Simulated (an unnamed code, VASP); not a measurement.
# One calculation of ZrRh3, two programs

The input INCAR:

```
  PREC = Accurate
  ENCUT = 520
  EDIFF = 1E-8
  ISMEAR = -1
  SIGMA = 0.15
  LREAL = False
  LASPH = True
  NELM = 100
  ALGO = Fast
  ISIF = 2
  LWAVE = False
  LCHARG = False
  GGA = CA
  LEFG = True
  NBANDS = 36
```

The input KPOINTS:

```
regular mesh
0
Gamma
  12 12 12
```

File POSCAR:

```
ZrRh3
1.0
    3.8787116222      0.0000000000      0.0000000000
    0.0000000000      3.8787116222      0.0000000000
    0.0000000000      0.0000000000      3.8787116222
Zr Rh
1 3
Direct
    0.0000000000      0.0000000000      0.0000000000
    0.0000000000      0.5000000000      0.5000000000
    0.5000000000      0.0000000000      0.5000000000
    0.5000000000      0.5000000000      0.0000000000
```

Input for the unnamed code:

```yaml
crystal:
  lattice:
    - [3.8787116222, 0.0, 0.0]
    - [0.0, 3.8787116222, 0.0]
    - [0.0, 0.0, 3.8787116222]
  atoms:
    - { symbol: Zr, position: [0.0, 0.0, 0.0] }
    - { symbol: Rh, position: [0.0, 0.5, 0.5] }
    - { symbol: Rh, position: [0.5, 0.0, 0.5] }
    - { symbol: Rh, position: [0.5, 0.5, 0.0] }
basis:
  ecutwfc: 420
kpoints:
  mp_grid: { grid: [12, 12, 12] }
hamiltonian:
  xc: lda
scf:
  occupations: { method: fermi_dirac, width: 0.15 }
output:
  forces: true
  stress: true
  eigenvalues: true
  efg: {}
checkpoint:
  read: start.run
  write: ck
  compress: false
  write_wavefunctions: false
  write_every: 100000
```

Alike in both runs: task electric field gradients; functional LDA; k mesh 12 × 12 × 12; occupations fermi-dirac, width 0.15 eV; no spin polarisation.

|  | VASP | unnamed code |
| --- | --- | --- |
| version | VASP 6.6.1 | unnamed code |
| potentials or method | VASP PAW LDA potentials, release 64 (Zr_sv, Rh_pv) | scalar-relativistic, plane waves, PAW |
| plane-wave cutoff (eV) | 520 | 420 |
| valence electrons in the cell | 57 | 63 |

VASP gave:

* gap on the k mesh at the Fermi level (eV): none
* pressure (GPa): 0.8
* size of Vzz on the site where it differs most (V/Å²): 47.5

Question: What did the unnamed code give for the same quantities?

Answer: gap on the k mesh at the Fermi level (eV): none; pressure (GPa): 0.0; size of Vzz on the site where it differs most (V/Å²): 42.1.

LDA's correlation is that of Perdew and Zunger in VASP and of Perdew and Wang (1992) in the unnamed code. A gap of «none» marks a metal or a gap that the smearing closes. VASP's potentials hold 57 valence electrons a cell and the unnamed code's 63, so a difference there can come from the potentials and not from the codes.

Time and hardware:

- unnamed code: 8 s of wall time on 1 thread of an Arm Neoverse V2, started by `dft run input.yaml --threads 1 --pin off --max-ram 3072MiB --backend cpu --events-out ev --progress --plain --runs-dir out`.

Each time is that of a single run on a shared host, so it is rough. A time includes anything else that the run computed. The unnamed code was a development build. These times show the scale of the cost.
